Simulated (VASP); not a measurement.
Set up this calculation in VASP 6.6.1, as the native input.

```
Task                   : single point
Functional             : PBEsol
Dispersion             : D4
Potentials or basis    : VASP PAW PBE potentials, release 64 (S, Ti_sv)
Cutoff                 : 400 eV
k mesh                 : 12 × 12 × 1
Occupations            : gaussian, width 0.04 eV
Spin                   : no spin polarisation
Dipole correction      : yes
Further INCAR settings : ALGO = Normal; EDIFF = 1e-06; NBANDS = 19; NELMDL = -8
```

The structure of TiS2 lies in POSCAR:

```
TiS2
1.0
    3.2937308769      0.0000000000      0.0000000000
   -1.6468654384      2.8524546126      0.0000000000
    0.0000000000      0.0000000000     24.4200000000
S Ti
2 1
Direct
    0.0000000000      0.0000000000      0.5660406325
    0.6666666667      0.3333333333      0.6843219164
    0.3333333333      0.6666666667      0.6250697670
```

The input as run:

INCAR

```
SYSTEM = TiS2
PREC = Accurate ; ENCUT = 400
EDIFF = 1E-6 ; ISMEAR = 0
SIGMA = 0.04 ; LREAL = .False.
LASPH = .True. ; NELM = 120
ALGO = Normal ; ISIF = 2
LWAVE = .False. ; LCHARG = .False.
LDIPOL = .True. ; IDIPOL = 3
DIPOL = 0.5 0.5 0.625 ; GGA = PS
IVDW = 13 ; NBANDS = 19
GGA_COMPAT = .False. ; NELMDL = -8
```

KPOINTS

```
Automatic mesh
0
Gamma
  12 12 1
  0 0 0
```

Potentials or basis: VASP PAW PBE potentials, release 64 (S, Ti_sv).

Launch:

```console
$ cat potpaw_PBE.64/S/POTCAR potpaw_PBE.64/Ti_sv/POTCAR > POTCAR
$ mpirun -np 1 vasp_std > vasp.out
```

Results of the run:

- Largest force: 0.044 eV/Å
- Band gap on the k mesh: zero (bands 12 and 13 overlap by 0.39 eV)
- Dispersion energy per atom: -0.116 eV

Caveat: the PAW data sets were made with another functional, which shifts forces and pressure a little.

It took 84 s on 1 thread of Intel(R) Xeon(R) Processor (Emerald Rapids), with other jobs on the host, peak memory 0.3 GiB.
